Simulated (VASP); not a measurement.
# LaAl3N2 (P6/mmm) in VASP: single point with PBE

Aim: the single point of LaAl3N2 with PBE.

All numbers are computed with VASP 6.6.1; they aren't measurements. Logs are shortened: lines on timing, memory, paths and dates and some standing lists are left out, and cuts for length are marked.

## (1) The cell of the first run

The structure is hexagonal, space group P6/mmm (No. 191). The conventional cell has a = 6.067 Å, b = 6.067 Å, c = 6.400 Å, α = 90.00°, β = 90.00°, γ = 120.00°. La (site symmetry 6/mmm) has 2 N at 2.64 Å and 6 Al at 3.03 Å within 3.5 Å. Within 4.1 Å of Al (site symmetry mmm) lie 2 La at 3.03 Å and 4 Al at 3.03 Å and 4 N at 4.02 Å. N (site symmetry 6mm) has 1 N at 1.13 Å within 1.5 Å.

The cell was generated, and may not be a known phase.

## (2) Single point, PBE

INCAR reads:

```
  ALGO = Normal
  EDIFF = 1E-6
  ENCUT = 600
  GGA = PE
  GGA_COMPAT = F
  ISIF = 2
  ISMEAR = 0
  LASPH = T
  LCHARG = F
  LMAXMIX = 6
  LREAL = F
  LWAVE = F
  NBANDS = 24
  NELM = 200
  PREC = Accurate
  SIGMA = 0.2
```

KPOINTS reads:

```
k-points
0
Gamma
  4 4 3
```

POSCAR reads:

```
LaAl3N2
1.0
    6.0673639005      0.0000000040      0.0000000000
   -3.0336819537      5.2544912698      0.0000000000
    0.0000000000      0.0000000000      6.3999150149
La Al N
1 3 2
Direct
    0.0000000000      0.0000000000      0.5000000000
    0.4999999885      0.0000000000      0.5000000000
    0.0000000000      0.4999999885      0.5000000000
    0.5000000115      0.5000000115      0.5000000000
    0.0000000000      0.0000000000      0.9120721772
    0.0000000000      0.0000000000      0.0879278228
```

Potentials or basis: VASP PAW PBE potentials, release 64 (La, Al, N).

Command:

```bash
> cat potpaw_PBE.64/La/POTCAR potpaw_PBE.64/Al/POTCAR potpaw_PBE.64/N/POTCAR > POTCAR
> mpirun -np 1 vasp_std > vasp.out
```

OUTCAR:

```text
EDIFF = 1E-6
   ENCUT = 600
   GGA = PE
   ISIF = 2
   ISMEAR = 0
   LASPH = T
   LREAL = F
   NELM = 200
   PREC = Accurate

 ion  position               nearest neighbor table
   1  0.000  0.000  0.500-   5 2.64   6 2.64   3 3.03   4 3.03   2 3.03   3 3.03   4 3.03   2 3.03

   2  0.500  0.000  0.500-   1 3.03   4 3.03   4 3.03   3 3.03   3 3.03   1 3.03
   3  0.000  0.500  0.500-   1 3.03   2 3.03   2 3.03   4 3.03   4 3.03   1 3.03
   4  0.500  0.500  0.500-   1 3.03   2 3.03   2 3.03   3 3.03   3 3.03   1 3.03
   5  0.000  0.000  0.912-   6 1.13   1 2.64
   6  0.000  0.000  0.088-   5 1.13   1 2.64

  LATTYP: Found a hexagonal cell.
 ALAT       =     6.0673639005
 C/A-ratio  =     1.0548098185

  Lattice vectors:

 A1 = (   6.0673639005,   0.0000000040,   0.0000000000)
 A2 = (  -3.0336819537,   5.2544912698,   0.0000000000)
 A3 = (   0.0000000000,   0.0000000000,   6.3999150149)

Analysis of symmetry for initial positions (statically):
=====================================================================
 Subroutine PRICEL returns:
 Original cell was already a primitive cell.

 Routine SETGRP: Setting up the symmetry group for a
 hexagonal supercell.

 Subroutine GETGRP returns: Found 24 space group operations
 (whereof 24 operations were pure point group operations)
 out of a pool of 24 trial point group operations.

The static configuration has the point symmetry D_6h.

Analysis of symmetry for dynamics (positions and initial velocities):
=====================================================================
 Subroutine PRICEL returns:
 Original cell was already a primitive cell.

 Routine SETGRP: Setting up the symmetry group for a
 hexagonal supercell.

 Subroutine GETGRP returns: Found 24 space group operations
 (whereof 24 operations were pure point group operations)
 out of a pool of 24 trial point group operations.

The dynamic configuration has the point symmetry D_6h.

 Subroutine INISYM returns: Found 24 space group operations
 (whereof 24 operations are pure point group operations),
 and found     1 'primitive' translations

----------------------------------------------------------------------------------------

                                     Primitive cell

  volume of cell :     204.0351

  direct lattice vectors                    reciprocal lattice vectors
     6.067363901  0.000000004  0.000000000     0.164816223  0.095156691  0.000000000
    -3.033681954  5.254491270  0.000000000    -0.000000000  0.190313381  0.000000000
     0.000000000  0.000000000  6.399915015     0.000000000  0.000000000  0.156252075

  length of vectors
     6.067363901  6.067363900  6.399915015     0.190313381  0.190313381  0.156252075

  position of ions in fractional coordinates (direct lattice)
     0.000000000  0.000000000  0.500000000
     0.499999989  0.000000000  0.500000000
     0.000000000  0.499999989  0.500000000
     0.500000011  0.500000011  0.500000000
     0.000000000  0.000000000  0.912072177
     0.000000000  0.000000000  0.087927823

  ion indices of the primitive-cell ions
   primitive index   ion index
                 1           1
                 2           2
                 3           3
                 4           4
                 5           5
                 6           6

----------------------------------------------------------------------------------------

 KPOINTS: k-points

Automatic generation of k-mesh.
 Grid dimensions read from file:
 generate k-points for:    4    4    3

 Generating k-lattice:

  Cartesian coordinates                     Fractional coordinates (reciprocal lattice)
     0.041204056  0.023789173  0.000000000     0.250000000  0.000000000  0.000000000
    -0.000000000  0.047578345  0.000000000     0.000000000  0.250000000  0.000000000
     0.000000000  0.000000000  0.052084025     0.000000000  0.000000000  0.333333333

  Length of vectors
     0.047578345  0.047578345  0.052084025

  Shift w.r.t. Gamma in fractional coordinates (k-lattice)
     0.000000000  0.000000000  0.000000000

 Subroutine IBZKPT returns following result:
 ===========================================

 Found      8 irreducible k-points:

 Following reciprocal coordinates:
            Coordinates               Weight
  0.000000  0.000000  0.000000      1.000000
  0.250000  0.000000  0.000000      6.000000
  0.500000  0.000000  0.000000      3.000000
  0.250000  0.250000  0.000000      6.000000
  0.000000  0.000000  0.333333      2.000000
  0.250000  0.000000  0.333333     12.000000
  0.500000  0.000000  0.333333      6.000000
  0.250000  0.250000  0.333333     12.000000
   k-points           NKPTS =      8   k-points in BZ     NKDIM =      8   number of bands    NBANDS=     24
   number of dos      NEDOS =    301   number of ions     NIONS =      6
   total plane-waves  NPLWV = 124416
   dimension x,y,z NGX =    48 NGY =   48 NGZ =   54
   dimension x,y,z NGXF=    96 NGYF=   96 NGZF=  108
   ions per type =               1   3   2
   NGX,Y,Z   is equivalent  to a cutoff of  13.15, 13.15, 14.03 a.u.
   NGXF,Y,Z  is equivalent  to a cutoff of  26.30, 26.30, 28.05 a.u.
 SYSTEM =  unknown system
   PREC   = accura    normal or accurate (medium, high low for compatibility)
   ISTART =      0    job   : 0-new  1-cont  2-samecut
   ICHARG =      2    charge: 1-file 2-atom 10-const
   ISPIN  =      1    spin polarized calculation?
   LNONCOLLINEAR =      F non collinear calculations
   LSORBIT =      F    spin-orbit coupling
   LASPH  =      T    aspherical Exc in radial PAW
   ENCUT  =  600.0 eV  44.10 Ry    6.64 a.u.  12.12 12.12 12.78*2*pi/ulx,y,z
   NELM   =    200;   NELMIN=  2; NELMDL= -5     # of ELM steps
   EDIFF  = 0.1E-05   stopping-criterion for ELM
   LREAL  =      F    real-space projection
   EDIFFG = 0.1E-04   stopping-criterion for IOM
   NSW    =      0    number of steps for IOM
   IBRION =     -1    ionic relax: 0-MD 1-quasi-New 2-CG
   NFREE  =      0    steps in history (QN), initial steepest desc. (CG)
   ISIF   =      2    stress and relaxation
   ISYM   =      2    0-nonsym 1-usesym 2-fastsym
   POTIM  = 0.5000    time-step for ionic-motion
   TEBEG  =    0.0;   TEEND  =   0.0 temperature during run
   PSTRESS=    0.0 pullay stress
   NELECT =      30.0000    total number of electrons
   NUPDOWN=      -1.0000    fix difference up-down
   EMIN   =  10.00;   EMAX   =-10.00  energy-range for DOS
   EFERMI =   0.00;   METHOD = LEGACY
   ISMEAR =     0;   SIGMA  =   0.20  broadening in eV -4-tet -1-fermi 0-gaus
   EFERMI_NEDOS =   21; number of points for ismear=-14 and -15
   IALGO  =     38    algorithm
   IMIX   =      4    mixing-type and parameters
     AMIX     =   0.40;   BMIX     =  1.00
     AMIX_MAG =   1.60;   BMIX_MAG =  1.00
  volume/ion in A,a.u.               =      34.01       229.48
  Fermi-wavevector in a.u.,A,eV,Ry     =   0.864066  1.632848 10.158248  0.746610
  Thomas-Fermi vector in A             =   1.982108
   LORBIT       =      0    0 simple, 1 ext, 2 COOP (PROOUT), +10 PAW based schemes
   GGA     = PE    functional components
   LHFCALC =     F    Hartree Fock is set to
   AEXX    =    0.0000 exact exchange contribution
   IVDW    =     0    specifies the selected vdW correction
   LEPSILON=     F    determine dielectric tensor
   LRPA    =     F    only Hartree local field effects (RPA)
 non-spin polarized calculation
 Gauss-broadening in eV      SIGMA  =   0.20
  energy-cutoff  :      600.00
  volume of cell :      204.04
 maximum number of plane-waves:      6836
   NGX = 25   NGY = 25   NGZ = 25

 number of electron      30.0000001 magnetization

 Free energy of the ion-electron system (eV)
  ---------------------------------------------------
  ext. energy  EPLUGINS =         0.00000000
  ---------------------------------------------------
  free energy    TOTEN  =       -30.58586348 eV

  energy without entropy =      -30.46991722  energy(sigma->0) =      -30.52789035

 E-fermi :   1.6922     XC(G=0):  -6.8945

 val. band max:        1.6479747634   @ k =   0.2500   0.0000   0.3333
 cond. band min:       1.6941442083   @ k =   0.5000   0.0000   0.0000
 fundamental gap:      0.0461694449
 Fermi energy:         1.6922257831

 k-point     1 :       0.0000    0.0000    0.0000
  band No.  band energies     occupation
      1     -30.4787      2.00000
      2     -22.2137      2.00000
      3     -14.5868      2.00000
      4     -14.3417      2.00000
      5     -14.3417      2.00000
      6      -8.0876      2.00000
[... 16 lines left out ...]
     23       4.3643      0.00000
     24       4.4551      0.00000

 k-point     2 :       0.2500    0.0000    0.0000
  band No.  band energies     occupation
      1     -30.4784      2.00000
      2     -22.2136      2.00000
      3     -14.5862      2.00000
      4     -14.3581      2.00000
      5     -14.3461      2.00000
      6      -8.0870      2.00000
[... 16 lines left out ...]
     23       4.3197      0.00000
     24       4.4375      0.00000

 k-point     3 :       0.5000    0.0000    0.0000
  band No.  band energies     occupation
      1     -30.4780      2.00000
      2     -22.2136      2.00000
      3     -14.5856      2.00000
      4     -14.3744      2.00000
      5     -14.3505      2.00000
      6      -8.0865      2.00000
[... 16 lines left out ...]
     23       4.2077      0.00000
     24       4.2312      0.00000

 k-point     4 :       0.2500    0.2500    0.0000
  band No.  band energies     occupation
      1     -30.4780      2.00000
      2     -22.2136      2.00000
      3     -14.5856      2.00000
      4     -14.3684      2.00000
      5     -14.3565      2.00000
      6      -8.0864      2.00000
[... 16 lines left out ...]
     23       4.2199      0.00000
     24       4.2664      0.00000

 k-point     5 :       0.0000    0.0000    0.3333
  band No.  band energies     occupation
      1     -30.4783      2.00000
      2     -22.2221      2.00000
      3     -14.4871      2.00000
      4     -14.3407      2.00000
      5     -14.3407      2.00000
      6      -8.6655      2.00000
[... 16 lines left out ...]
     23       3.9854      0.00000
     24       4.4569      0.00000

 k-point     6 :       0.2500    0.0000    0.3333
  band No.  band energies     occupation
      1     -30.4780      2.00000
      2     -22.2221      2.00000
      3     -14.4865      2.00000
      4     -14.3571      2.00000
      5     -14.3451      2.00000
      6      -8.6640      2.00000
[... 16 lines left out ...]
     23       4.1498      0.00000
     24       4.4391      0.00000

 k-point     7 :       0.5000    0.0000    0.3333
  band No.  band energies     occupation
      1     -30.4777      2.00000
      2     -22.2220      2.00000
      3     -14.4859      2.00000
      4     -14.3733      2.00000
      5     -14.3494      2.00000
      6      -8.6626      2.00000
[... 16 lines left out ...]
     23       4.2022      0.00000
     24       4.2397      0.00000

 k-point     8 :       0.2500    0.2500    0.3333
  band No.  band energies     occupation
      1     -30.4777      2.00000
      2     -22.2220      2.00000
      3     -14.4859      2.00000
      4     -14.3674      2.00000
      5     -14.3554      2.00000
      6      -8.6625      2.00000
[... 16 lines left out ...]
     23       4.1881      0.00000
     24       4.4447      0.00000

------------------------ aborting loop because EDIFF is reached ----------------------------------------

  FORCE on cell =-STRESS in cart. coord.  units (eV):
  Direction    XX          YY          ZZ          XY          YZ          ZX
  --------------------------------------------------------------------------------------
  -------------------------------------------------------------------------------------
  Total        0.1738853      0.1738853      1.2551800      0.0000000     -0.0000000      0.0000000
  in kB        1.3654275      1.3654275      9.8562492      0.0000000     -0.0000000      0.0000000
  external PRESSURE =       4.1957014 kB  Pullay stress =       0.0000000 kB

 VOLUME and BASIS-vectors are now :
 -----------------------------------------------------------------------------
  energy-cutoff  :      600.00
  volume of cell :      204.04
      direct lattice vectors                 reciprocal lattice vectors
     6.067363901  0.000000004  0.000000000     0.164816223  0.095156691  0.000000000
    -3.033681954  5.254491270  0.000000000    -0.000000000  0.190313381  0.000000000
     0.000000000  0.000000000  6.399915015     0.000000000  0.000000000  0.156252075

 POSITION                                       TOTAL-FORCE (eV/Angst)
 -----------------------------------------------------------------------------------
      0.00000      0.00000      3.19996        -0.000000      0.000000      0.000000
      3.03368      0.00000      3.19996         0.000000      0.000000      0.000000
     -1.51684      2.62725      3.19996        -0.000000      0.000000      0.000000
      1.51684      2.62725      3.19996        -0.000000      0.000000      0.000000
      0.00000      0.00000      5.83718        -0.000000     -0.000000     -1.198931
      0.00000      0.00000      0.56273        -0.000000      0.000000      1.198931
 -----------------------------------------------------------------------------------
    total drift:                                0.000000      0.000000      0.000000

  FREE ENERGIE OF THE ION-ELECTRON SYSTEM (eV)
  ---------------------------------------------------
  free  energy   TOTEN  =       -30.5858634816 eV

  energy  without entropy=      -30.4699172181  energy(sigma->0) =      -30.52789035
```

It took 96 s on 1 thread of Intel Xeon 8481C, shared host; peak memory 0.38 GiB.

Results:

```yaml
Free_energy: -30.5859 eV
Pressure: 0.4 GPa
Largest_force: 1.199 eV/Å
Band_gap_on_the_k_mesh: zero (bands 15 and 16 overlap by 0.53 eV)
```

Forces on the atoms (eV/Å):
```
La   0.000  0.000  0.000
Al   0.000  0.000  0.000
Al   0.000  0.000  0.000
Al   0.000  0.000  0.000
N    0.000  0.000 -1.199
N    0.000  0.000  1.199
```

Levels at points of the mesh, in eV from the Fermi level:
```tsv
k point	band 12	band 13	band 14	band 15	band 16	band 17	band 18	band 19
(0.00, 0.00, 0.00)	-2.78	-1.87	-0.31	0.21	0.21	0.62	0.62	2.22
(0.50, 0.00, 0.00)	-2.02	-1.67	-0.86	-0.31	0.00	1.07	1.97	1.99
```

Caveat: the standard files for N, O and F lose accuracy on very short bonds; spin-orbit coupling is left out, which moves the levels of the heavy elements; forces of over 1 eV/Å act on the atoms, so gaps and moduli don't describe the material at rest.

The gap in the log of VASP goes by the Fermi energy; the results here count the filled bands.